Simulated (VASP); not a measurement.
# DyAgH2 (P6/mmm) in VASP: single point with PBE

Aim: the single point of DyAgH2 with PBE.

Everything below comes from runs of VASP 6.6.1. Logs are shortened: lines on timing, memory, paths and dates and some standing lists are left out, and cuts for length are marked.

## Step 1: The cell of the first run

It takes space group P6/mmm (No. 191, hexagonal). The conventional cell has a = 3.683 Å, b = 3.683 Å, c = 5.888 Å, α = 90.00°, β = 90.00°, γ = 120.00°. Dy (site symmetry 6/mmm) has 6 H at 2.13 Å within 2.8 Å. Ag (site symmetry 6/mmm) has 2 Dy at 2.94 Å and 12 H at 3.63 Å and 6 Ag at 3.68 Å within 3.9 Å. Within 2.8 Å of H (site symmetry -6m2) lie 3 Dy at 2.13 Å and 3 H at 2.13 Å.

The cell was generated, and may not be a known phase.

## Step 2: Single point, PBE

Contents of INCAR:

```
ALGO     = Normal         # electronic algorithm
EDIFF    = 1E-6           # SCF threshold, eV
ENCUT    = 500            # plane-wave cutoff, eV
GGA      = PE             # functional
GGA_COMPAT= F            
ISIF     = 2              # what is computed and relaxed
ISMEAR   = 0              # smearing method
LASPH    = T              # aspherical terms in the spheres
LCHARG   = T              # write CHGCAR
LELF     = T              # ELF
LMAXMIX  = 6              # l up to which the mixer works
LREAL    = F              # projectors in reciprocal space
LVHAR    = T            
LWAVE    = F              # write WAVECAR
NBANDS   = 19             # bands
NELM     = 200            # most SCF steps
PREC     = Accurate       # precision mode
SIGMA    = 0.2            # smearing width, eV
```

Contents of KPOINTS:

```
k-points
0
Gamma
  6 6 4
```

Contents of POSCAR:

```
DyAgH2
1.0
    3.6829450296     -0.0000000030      0.0000000000
   -1.8414725122      3.1895239579      0.0000000000
    0.0000000000      0.0000000000      5.8880250161
Dy Ag H
1 1 2
Direct
    0.0000000000      0.0000000000      0.0000000000
    0.0000000000      0.0000000000      0.5000000000
    0.3333333333      0.6666666667      0.0000000000
    0.6666666667      0.3333333333      0.0000000000
```

Potentials or basis: VASP PAW PBE potentials, release 64 (Dy_3, Ag, H), 4f in core.

Run with:

```console
$ cat potpaw_PBE.64/Dy_3/POTCAR potpaw_PBE.64/Ag/POTCAR potpaw_PBE.64/H/POTCAR > POTCAR
$ mpirun -np 1 vasp_std > vasp.out
```

OUTCAR:

```text
EDIFF = 1E-6
   ENCUT = 500
   GGA = PE
   ISIF = 2
   ISMEAR = 0
   LASPH = T
   LREAL = F
   NELM = 200
   PREC = Accurate

 ion  position               nearest neighbor table
   1  0.000  0.000  0.000-   3 2.13   4 2.13   4 2.13   3 2.13   4 2.13   3 2.13   2 2.94   2 2.94

   2  0.000  0.000  0.500-   1 2.94   1 2.94
   3  0.333  0.667  0.000-   1 2.13   1 2.13   1 2.13
   4  0.667  0.333  0.000-   1 2.13   1 2.13   1 2.13

  LATTYP: Found a hexagonal cell.
 ALAT       =     3.6829450296
 C/A-ratio  =     1.5987273687

  Lattice vectors:

 A1 = (   3.6829450296,  -0.0000000030,   0.0000000000)
 A2 = (  -1.8414725122,   3.1895239579,   0.0000000000)
 A3 = (   0.0000000000,   0.0000000000,   5.8880250161)

Analysis of symmetry for initial positions (statically):
=====================================================================
 Subroutine PRICEL returns:
 Original cell was already a primitive cell.

 Routine SETGRP: Setting up the symmetry group for a
 hexagonal supercell.

 Subroutine GETGRP returns: Found 24 space group operations
 (whereof 24 operations were pure point group operations)
 out of a pool of 24 trial point group operations.

The static configuration has the point symmetry D_6h.

Analysis of symmetry for dynamics (positions and initial velocities):
=====================================================================
 Subroutine PRICEL returns:
 Original cell was already a primitive cell.

 Routine SETGRP: Setting up the symmetry group for a
 hexagonal supercell.

 Subroutine GETGRP returns: Found 24 space group operations
 (whereof 24 operations were pure point group operations)
 out of a pool of 24 trial point group operations.

The dynamic configuration has the point symmetry D_6h.

 Subroutine INISYM returns: Found 24 space group operations
 (whereof 24 operations are pure point group operations),
 and found     1 'primitive' translations

----------------------------------------------------------------------------------------

                                     Primitive cell

  volume of cell :      69.1657

  direct lattice vectors                    reciprocal lattice vectors
     3.682945030 -0.000000003  0.000000000     0.271521837  0.156763205  0.000000000
    -1.841472512  3.189523958  0.000000000     0.000000000  0.313526411  0.000000000
     0.000000000  0.000000000  5.888025016     0.000000000  0.000000000  0.169836235

  length of vectors
     3.682945030  3.682945030  5.888025016     0.313526411  0.313526411  0.169836235

  position of ions in fractional coordinates (direct lattice)
     0.000000000  0.000000000  0.000000000
     0.000000000  0.000000000  0.500000000
     0.333333333  0.666666667  0.000000000
     0.666666667  0.333333333  0.000000000

  ion indices of the primitive-cell ions
   primitive index   ion index
                 1           1
                 2           2
                 3           3
                 4           4

----------------------------------------------------------------------------------------

 KPOINTS: k-points

Automatic generation of k-mesh.
 Grid dimensions read from file:
 generate k-points for:    6    6    4

 Generating k-lattice:

  Cartesian coordinates                     Fractional coordinates (reciprocal lattice)
     0.045253640  0.026127201  0.000000000     0.166666667  0.000000000  0.000000000
     0.000000000  0.052254402  0.000000000     0.000000000  0.166666667  0.000000000
     0.000000000  0.000000000  0.042459059     0.000000000  0.000000000  0.250000000

  Length of vectors
     0.052254402  0.052254402  0.042459059

  Shift w.r.t. Gamma in fractional coordinates (k-lattice)
     0.000000000  0.000000000  0.000000000

 Subroutine IBZKPT returns following result:
 ===========================================

 Found     21 irreducible k-points:

 Following reciprocal coordinates:
            Coordinates               Weight
  0.000000  0.000000  0.000000      1.000000
  0.166667  0.000000  0.000000      6.000000
  0.333333  0.000000  0.000000      6.000000
  0.500000  0.000000  0.000000      3.000000
  0.166667  0.166667  0.000000      6.000000
  0.333333  0.166667  0.000000     12.000000
[... 13 lines left out ...]
  0.333333  0.166667  0.500000     12.000000
  0.333333  0.333333  0.500000      2.000000
   k-points           NKPTS =     21   k-points in BZ     NKDIM =     21   number of bands    NBANDS=     19
   number of dos      NEDOS =    301   number of ions     NIONS =      4
   total plane-waves  NPLWV =  37632
   dimension x,y,z NGX =    28 NGY =   28 NGZ =   48
   dimension x,y,z NGXF=    56 NGYF=   56 NGZF=   96
   ions per type =               1   1   2
   NGX,Y,Z   is equivalent  to a cutoff of  12.64, 12.64, 13.55 a.u.
   NGXF,Y,Z  is equivalent  to a cutoff of  25.28, 25.28, 27.11 a.u.
 SYSTEM =  unknown system
   PREC   = accura    normal or accurate (medium, high low for compatibility)
   ISTART =      0    job   : 0-new  1-cont  2-samecut
   ICHARG =      2    charge: 1-file 2-atom 10-const
   ISPIN  =      1    spin polarized calculation?
   LNONCOLLINEAR =      F non collinear calculations
   LSORBIT =      F    spin-orbit coupling
   LASPH  =      T    aspherical Exc in radial PAW
   ENCUT  =  500.0 eV  36.75 Ry    6.06 a.u.   6.71  6.71 10.74*2*pi/ulx,y,z
   NELM   =    200;   NELMIN=  2; NELMDL= -5     # of ELM steps
   EDIFF  = 0.1E-05   stopping-criterion for ELM
   LREAL  =      F    real-space projection
   EDIFFG = 0.1E-04   stopping-criterion for IOM
   NSW    =      0    number of steps for IOM
   IBRION =     -1    ionic relax: 0-MD 1-quasi-New 2-CG
   NFREE  =      0    steps in history (QN), initial steepest desc. (CG)
   ISIF   =      2    stress and relaxation
   ISYM   =      2    0-nonsym 1-usesym 2-fastsym
   POTIM  = 0.5000    time-step for ionic-motion
   TEBEG  =    0.0;   TEEND  =   0.0 temperature during run
   PSTRESS=    0.0 pullay stress
   NELECT =      22.0000    total number of electrons
   NUPDOWN=      -1.0000    fix difference up-down
   EMIN   =  10.00;   EMAX   =-10.00  energy-range for DOS
   EFERMI =   0.00;   METHOD = LEGACY
   ISMEAR =     0;   SIGMA  =   0.20  broadening in eV -4-tet -1-fermi 0-gaus
   EFERMI_NEDOS =   21; number of points for ismear=-14 and -15
   IALGO  =     38    algorithm
   IMIX   =      4    mixing-type and parameters
     AMIX     =   0.40;   BMIX     =  1.00
     AMIX_MAG =   1.60;   BMIX_MAG =  1.00
  volume/ion in A,a.u.               =      17.29       116.69
  Fermi-wavevector in a.u.,A,eV,Ry     =   1.117512  2.111791 16.991401  1.248833
  Thomas-Fermi vector in A             =   2.254135
   LORBIT       =      0    0 simple, 1 ext, 2 COOP (PROOUT), +10 PAW based schemes
   GGA     = PE    functional components
   LHFCALC =     F    Hartree Fock is set to
   AEXX    =    0.0000 exact exchange contribution
   IVDW    =     0    specifies the selected vdW correction
   LEPSILON=     F    determine dielectric tensor
   LRPA    =     F    only Hartree local field effects (RPA)
 non-spin polarized calculation
 Gauss-broadening in eV      SIGMA  =   0.20
  energy-cutoff  :      500.00
  volume of cell :       69.17
 maximum number of plane-waves:      1785
 NGX is ok and might be reduce to    28

 number of electron      21.9999997 magnetization

 Free energy of the ion-electron system (eV)
  ---------------------------------------------------
  ext. energy  EPLUGINS =         0.00000000
  ---------------------------------------------------
  free energy    TOTEN  =       -14.29373627 eV

  energy without entropy =      -14.28000572  energy(sigma->0) =      -14.28687100

 E-fermi :   2.6988     XC(G=0):  -9.3277

 val. band max:        2.6474549110   @ k =   0.3333   0.3333   0.0000
 cond. band min:       2.8666700004   @ k =   0.0000   0.0000   0.2500
 fundamental gap:      0.2192150894
 Fermi energy:         2.6987887834

 k-point     1 :       0.0000    0.0000    0.0000
  band No.  band energies     occupation
      1     -20.8842      2.00000
      2     -20.3644      2.00000
      3     -20.3644      2.00000
      4      -4.8323      2.00000
      5      -2.1291      2.00000
      6      -1.3631      2.00000
[... 11 lines left out ...]
     18      13.1087      0.00000
     19      13.1101      0.00000

 k-point     2 :       0.1667    0.0000    0.0000
  band No.  band energies     occupation
      1     -20.8716      2.00000
      2     -20.4926      2.00000
      3     -20.3885      2.00000
      4      -4.2092      2.00000
      5      -2.0964      2.00000
      6      -1.4910      2.00000
[... 11 lines left out ...]
     18      10.8848      0.00000
     19      12.0892      0.00000

 k-point     3 :       0.3333    0.0000    0.0000
  band No.  band energies     occupation
      1     -20.8463      2.00000
      2     -20.7367      2.00000
      3     -20.4361      2.00000
      4      -2.8538      2.00000
      5      -2.0255      2.00000
      6      -1.7194      2.00000
[... 11 lines left out ...]
     18      10.5989      0.00000
     19      11.0723      0.00000

 k-point     4 :       0.5000    0.0000    0.0000
  band No.  band energies     occupation
      1     -20.8532      2.00000
      2     -20.8336      2.00000
      3     -20.4598      2.00000
      4      -2.3513      2.00000
      5      -2.0022      2.00000
      6      -1.8227      2.00000
[... 341 lines left out ...]
     18      10.7981      0.00000
     19      11.2715      0.00000

 k-point    20 :       0.3333    0.1667    0.5000
  band No.  band energies     occupation
      1     -20.8475      2.00000
      2     -20.7895      2.00000
      3     -20.5292      2.00000
      4      -2.0013      2.00000
      5      -1.6441      2.00000
      6      -1.6065      2.00000
[... 11 lines left out ...]
     18       9.9801      0.00000
     19      11.1709      0.00000

 k-point    21 :       0.3333    0.3333    0.5000
  band No.  band energies     occupation
      1     -20.8411      2.00000
      2     -20.6969      2.00000
      3     -20.6969      2.00000
      4      -1.7161      2.00000
      5      -1.7161      2.00000
      6      -1.5734      2.00000
[... 11 lines left out ...]
     18       9.9567      0.00000
     19       9.9567      0.00000

------------------------ aborting loop because EDIFF is reached ----------------------------------------

  FORCE on cell =-STRESS in cart. coord.  units (eV):
  Direction    XX          YY          ZZ          XY          YZ          ZX
  --------------------------------------------------------------------------------------
  -------------------------------------------------------------------------------------
  Total        0.1173359      0.1173359      0.1882350      0.0000000     -0.0000000      0.0000000
  in kB        2.7180084      2.7180084      4.3603378      0.0000000     -0.0000000      0.0000000
  external PRESSURE =       3.2654515 kB  Pullay stress =       0.0000000 kB

 VOLUME and BASIS-vectors are now :
 -----------------------------------------------------------------------------
  energy-cutoff  :      500.00
  volume of cell :       69.17
      direct lattice vectors                 reciprocal lattice vectors
     3.682945030 -0.000000003  0.000000000     0.271521837  0.156763205  0.000000000
    -1.841472512  3.189523958  0.000000000     0.000000000  0.313526411  0.000000000
     0.000000000  0.000000000  5.888025016     0.000000000  0.000000000  0.169836235

 POSITION                                       TOTAL-FORCE (eV/Angst)
 -----------------------------------------------------------------------------------
      0.00000      0.00000      0.00000        -0.000000      0.000000      0.000000
      0.00000      0.00000      2.94401        -0.000000      0.000000      0.000000
      0.00000      2.12635      0.00000         0.000000     -0.000000      0.000000
      1.84147      1.06317      0.00000        -0.000000      0.000000     -0.000000
 -----------------------------------------------------------------------------------
    total drift:                               -0.000000      0.000000      0.000000

  FREE ENERGIE OF THE ION-ELECTRON SYSTEM (eV)
  ---------------------------------------------------
  free  energy   TOTEN  =       -14.2937362675 eV

  energy  without entropy=      -14.2800057242  energy(sigma->0) =      -14.28687100
```

It took 52 s on 1 thread of Intel Xeon 8259CL, shared host; peak memory 0.2 GiB.

What came out:

| Item | Value |
| --- | --- |
| Free energy | -14.2937 eV |
| Pressure | 0.3 GPa |
| Band gap on the k mesh | zero (bands 11 and 12 overlap by 0.62 eV) |

Stress tensor (GPa, compression positive):
```
0.27 0.00 0.00
0.00 0.27 0.00
0.00 0.00 0.44
```

Levels at points of the mesh, in eV from the Fermi level:
| k point | band 9 | band 10 | band 11 | band 12 | band 13 | band 14 |
| --- | --- | --- | --- | --- | --- | --- |
| (0.00, 0.00, 0.00) | -3.89 | -3.42 | 0.22 | 0.62 | 1.58 | 1.58 |
| (0.50, 0.00, 0.00) | -3.47 | -3.34 | -0.36 | 0.92 | 1.77 | 3.60 |
| (0.00, 0.00, 0.50) | -3.89 | -3.33 | -0.39 | 0.23 | 1.57 | 1.57 |
| (0.50, 0.00, 0.50) | -3.47 | -3.03 | -0.78 | 0.57 | 0.90 | 2.96 |

Caveat: spin-orbit coupling is left out, which moves the levels of the heavy elements; the 4f electrons are frozen in the core, so they carry no moment and show no levels. Spin polarisation is off, so any magnetic state and its effect on volume and gap are missing.

The gap in the log of VASP goes by the Fermi energy; the results here count the filled bands.